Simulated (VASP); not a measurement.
A run of VASP 6.6.1 is set up as follows.

Contents of INCAR:

```
  ALGO = Normal
  EDIFF = 1E-7
  EDIFFG = -0.08
  ENCUT = 600
  GGA = PE
  GGA_COMPAT = False
  IBRION = 2
  ISIF = 3
  ISMEAR = 0
  LASPH = True
  LCHARG = False
  LREAL = False
  LWAVE = False
  NELM = 120
  NELMIN = 4
  NSW = 36
  PREC = Accurate
  SIGMA = 0.15
```

File KPOINTS:

```
k-points
0
Gamma
  4 4 2
```

Contents of POSCAR:

```
Be2SeO4
1.0
    3.7730247500      0.0000000000      0.0000000000
   -1.8865123800      3.2675352800      0.0000000000
    0.0000000000      0.0000000000      7.1706659700
Be Se O
2 1 4
Direct
    0.3333333300      0.6666666700      0.5000000000
    0.6666666700      0.3333333300      0.5000000000
    0.0000000000      0.0000000000      0.0000000000
    0.0000000000      0.0000000000      0.5000000000
    0.5000000000      0.0000000000      0.0000000000
    0.0000000000      0.5000000000      0.0000000000
    0.5000000000      0.5000000000      0.0000000000
```

Potentials or basis: VASP PAW PBE potentials, release 64 (Be, Se, O).

Run with:

```sh
$ cat potpaw_PBE.64/Be/POTCAR potpaw_PBE.64/Se/POTCAR potpaw_PBE.64/O/POTCAR > POTCAR
$ mpirun -np 1 vasp_std > vasp.out
```

**Question.** Estimate the band gap on the k mesh.

**Answer.** 0.52 eV (least direct gap 0.71 eV).

**Question.** Predict the space group after relaxing (to 0.1 Å).

**Answer.** P6/mmm (No. 191).

**Question.** Predict the relaxed cell.

**Answer.** a = 4.887 Å, b = 4.887 Å, c = 3.237 Å, α = 90.00°, β = 90.00°, γ = 120.00°.

The path:
```tsv
step	energy change (eV)	largest force (eV/Å)	pressure (GPa)	volume (Å³)
1	0.0000	0.0000	31.57	88.40
2	-0.7265	0.0000	-13.73	123.11
3	-2.0247	0.0000	-0.99	105.20
4	-2.0258	0.0000	-0.58	104.85
5	-2.0257	0.0000	-0.18	104.51
6	-2.0301	0.0000	-0.18	103.99
7	-2.0441	0.0000	-0.18	102.44
8	-2.0770	0.0000	-0.15	99.33
9	-2.1761	0.0000	0.11	93.09
10	-2.7078	0.0000	2.27	80.52
11	-4.1850	0.0000	45.41	55.02
12	-3.2351	0.0000	96.71	47.98
13	-4.1881	0.0000	49.63	54.01
14	-4.1882	0.0000	49.65	54.01
15	-4.1884	0.0000	49.69	54.00
16	-4.1888	0.0000	49.79	53.98
17	-4.1896	0.0000	49.99	53.93
18	-4.1911	0.0000	50.39	53.85
19	-4.1935	0.0000	51.23	53.69
20	-4.1956	0.0000	53.02	53.36
21	-4.1984	0.0000	53.00	53.36
22	-4.2068	0.0000	52.95	53.36
23	-4.2237	0.0000	52.86	53.37
24	-4.2574	0.0000	52.68	53.38
25	-4.3242	0.0000	52.34	53.41
26	-4.4559	0.0000	51.68	53.47
27	-4.7112	0.0000	50.54	53.57
28	-5.1951	0.0000	48.92	53.75
29	-6.0047	0.0000	47.95	54.01
30	-6.6941	0.0000	56.67	54.12
31	-7.3497	0.0000	43.22	56.27
32	-8.4539	0.0000	12.04	63.05
33	-8.5885	0.0000	1.24	66.36
34	-8.5906	0.0000	-0.17	66.86
35	-8.5918	0.0000	-0.14	66.88
36	-8.5928	0.0000	-0.07	66.93
```

Caveat: the k points lie up to 0.97 Å⁻¹ apart in the final cell, too coarse for converged energies, forces and pressures; the volume moved by over 15 % at a fixed basis, so the end points are rough. A k mesh can miss the band edges.

Cost: the PBE cell relaxation behind this (7 atoms in its input) took 11 min of wall time on one MPI rank of Intel Xeon 8481C. The host was shared with other jobs.
